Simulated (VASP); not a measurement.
Here is a VASP 6.6.1 calculation.

File INCAR:

```
SYSTEM = Sn
ALGO = Fast
EDIFF = 1E-7
EDIFFG = -0.01
ENCUT = 600
GGA = PS
IBRION = 2
ISIF = 4
ISMEAR = 0
LASPH = .TRUE.
LCHARG = .FALSE.
LREAL = .FALSE.
LWAVE = .FALSE.
NELM = 80
NSW = 50
PREC = Accurate
SIGMA = 0.1
```

Contents of KPOINTS:

```
k-points
0
G
  14 14 14
  0 0 0
```

The input POSCAR:

```
Sn
1.0
   -2.8805050907      2.8805050907      1.5709543935
    2.8805050907     -2.8805050907      1.5709543935
    2.8805050907      2.8805050907     -1.5709543935
Sn
2
Direct
    0.7500000000      0.2500000000      0.5000000000
    0.0000000000      0.0000000000      0.0000000000
```

Potentials or basis: VASP PAW PBE potentials, release 64 (Sn_d).

The run is started by

```sh
$ cat potpaw_PBE.64/Sn_d/POTCAR > POTCAR
$ mpirun -np 1 vasp_std > vasp.out
```

(1) What does it give for the band gap on the k mesh?

Results:

(1) zero (bands 14 and 15 overlap by 4.27 eV).

Caveat: spin-orbit coupling is left out, which moves the levels of the heavy elements.

The PBEsol cell relaxation behind this (2 atoms in its input) took 5.3 min of wall time on one MPI rank of Intel Xeon Platinum 8259CL (Skylake/Cascade Lake). The host was shared with other jobs.
